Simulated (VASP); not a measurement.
Here is a VASP 6.6.1 calculation.

The input INCAR:

```
PREC = Accurate ; ENCUT = 600
EDIFF = 1E-6 ; ISMEAR = 0
SIGMA = 0.1 ; LREAL = False
LASPH = True ; NELM = 120
ALGO = Normal ; ISIF = 2
LWAVE = False ; LCHARG = True
GGA = PE ; LELF = True
LVHAR = True ; NBANDS = 15
GGA_COMPAT = False
```

Contents of KPOINTS:

```
Automatic mesh
0
Gamma
  6 6 6
```

POSCAR

```
YN
1.0
    0.0000000000      2.6479930000      2.6479930000
    2.6479930000      0.0000000000      2.6479930000
    2.6479930000      2.6479930000      0.0000000000
Y N
1 1
Direct
    0.6020000000      0.1700000000      0.9090000000
    1.3520000000      0.9200000000      1.6590000000
```

Potentials or basis: VASP PAW PBE potentials, release 64 (Y_sv, N).

The run is started by

```console
$ cat potpaw_PBE.64/Y_sv/POTCAR potpaw_PBE.64/N/POTCAR > POTCAR
$ mpirun -np 1 vasp_std > vasp.out
```

Task: Estimate the pressure.

Result: -1.3 GPa.

Task: Predict the band gap on the k mesh.

Result: 2.03 eV, indirect (least direct gap 2.23 eV).

A k mesh can miss the band edges.

Time and hardware: the PBE single point behind this (2 atoms in its input) took 15 s on one MPI rank of Intel Xeon 6975P-C. The host was shared, so the time is rough.
